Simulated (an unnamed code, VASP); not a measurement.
## Zn4HO4: VASP beside the unnamed code

File INCAR:

```
PREC     = Accurate       # precision mode
ENCUT    = 520            # plane-wave cutoff, eV
EDIFF    = 1E-6           # SCF threshold, eV
ISMEAR   = 0              # smearing method
SIGMA    = 0.05           # smearing width, eV
LREAL    = False          # projectors in reciprocal space
LASPH    = True           # aspherical terms in the spheres
NELM     = 80             # most SCF steps
ALGO     = Normal         # electronic algorithm
ISIF     = 2              # what is computed and relaxed
LWAVE    = False          # write WAVECAR
LCHARG   = True           # write CHGCAR
GGA      = PE             # functional
LELF     = True           # ELF
LVHAR    = True         
NBANDS   = 46             # bands
```

File KPOINTS:

```
Automatic mesh
0
Gamma
  4 4 8
```

File POSCAR:

```
Zn4HO4
1.0
    5.6098780345      0.0000000000      0.0000000000
    0.0000000000      5.6098780345      0.0000000000
    0.0000000000      0.0000000000      3.2790255992
Zn O H
4 4 1
Direct
    0.1816262562      0.1816262562      0.5000000000
    0.8183737438      0.8183737438      0.5000000000
    0.6816262562      0.3183737438      0.0000000000
    0.3183737438      0.6816262562      0.0000000000
    0.8184651117      0.1815348883      0.5000000000
    0.1815348883      0.8184651117      0.5000000000
    0.6815348883      0.6815348883      0.0000000000
    0.3184651117      0.3184651117      0.0000000000
    0.9999176225      0.5683737438      0.0000000000
```

Input for the unnamed code:

```yaml
crystal:
  lattice:
    - [5.6098780345, 0.0, 0.0]
    - [0.0, 5.6098780345, 0.0]
    - [0.0, 0.0, 3.2790255992]
  atoms:
    - { symbol: Zn, position: [0.1816262562, 0.1816262562, 0.5] }
    - { symbol: Zn, position: [0.8183737438, 0.8183737438, 0.5] }
    - { symbol: Zn, position: [0.6816262562, 0.3183737438, 0.0] }
    - { symbol: Zn, position: [0.3183737438, 0.6816262562, 0.0] }
    - { symbol: O, position: [0.8184651117, 0.1815348883, 0.5] }
    - { symbol: O, position: [0.1815348883, 0.8184651117, 0.5] }
    - { symbol: O, position: [0.6815348883, 0.6815348883, 0.0] }
    - { symbol: O, position: [0.3184651117, 0.3184651117, 0.0] }
    - { symbol: H, position: [0.9999176225, 0.5683737438, 0.0] }
basis:
  ecutwfc: 420
kpoints:
  mp_grid: { grid: [4, 4, 8] }
hamiltonian:
  xc: pbe
  pseudopotentials: { kind: paw, paw: { folder: soft_1 } }
scf:
  occupations: { method: gaussian, width: 0.05 }
output:
  forces: true
  stress: true
  eigenvalues: true
  write_density: true
  write_potential: true
  elf: true
  volumetric_format: npy
```

Alike in both runs: task single point; functional PBE; k mesh 4 × 4 × 8; occupations gaussian, width 0.05 eV; no spin polarisation.

|  | VASP | unnamed code |
| --- | --- | --- |
| version | VASP 6.6.1 | unnamed code |
| potentials or method | VASP PAW PBE potentials, release 64 (Zn, O, H) | scalar-relativistic, plane waves, PAW |
| plane-wave cutoff (eV) | 520 | 420 |
| valence electrons in the cell | 73 | 73 |

The unnamed code gave:

```
gap on the k mesh at the Fermi level (eV)                     : none
pressure (GPa)                                                : 2.6
traceless stress, the component that is largest in VASP (GPa) : -2.01
rms of the force components (eV/Å)                            : 0.285
```

Task: Which values does VASP return?

Result: gap on the k mesh at the Fermi level (eV): none; pressure (GPa): 3.3; traceless stress, the component that is largest in VASP (GPa): -2.04; rms of the force components (eV/Å): 0.285.

Atom by atom the forces differ by 0.002 eV/Å (rms over components). A gap of «none» marks a metal or a gap that the smearing closes. With one functional, cell and mesh, what is left measures potentials, basis and numerics.

How long it took:

|  | VASP | unnamed code |
| --- | --- | --- |
| wall time | not given | 20 s |
| run on | 1 core | 4 threads |
| processor | Intel Xeon 6975P-C (Granite Rapids) | Arm Neoverse N1 |
| launch command | `mpirun -np 1 vasp_std > vasp.out` | `dft run input.yaml --threads 4 --pin off --max-ram 8192MiB --backend cpu --events-out ev --progress --plain --runs-dir out` |

Each time is that of a single run on a shared host, so it is rough. A time includes anything else that the run computed. The unnamed code was a development build.
